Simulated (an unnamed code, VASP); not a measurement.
## Sc in VASP and in the unnamed code

```
CELL_PARAMETERS angstrom
14.00000 0.00000 0.00000
0.00000 14.40000 0.00000
0.00000 0.00000 14.80000
ATOMIC_POSITIONS crystal
Sc 0.50000 0.50000 0.50000
```

Alike in both runs: task single point; functional PBE; k mesh 1 × 1 × 1; occupations fermi-dirac, width 0.01 eV; collinear spin.

```csv
,VASP,unnamed code
version,VASP 6.6.1,unnamed code
potentials or method,"VASP PAW PBE potentials, release 64 (Sc_sv)","plane waves (420 eV) with PAW, scalar-relativistic"
plane-wave cutoff (eV),400,420
valence electrons in the cell,11,11
```

VASP gave:

| Quantity | Value |
| --- | --- |
| gap on the k mesh at the Fermi level (eV) | 0.51 |
| net moment per atom (μB) | 1.00 |
| size of the moment on the site where the two differ most (μB) | 0.77 |

**Question.** Which values does the unnamed code return?

**Answer.** gap on the k mesh at the Fermi level (eV): 0.53; net moment per atom (μB): 1.00; size of the moment on the site where the two differ most (μB): 1.00.

Site moments also hang on the region over which each program counts them.
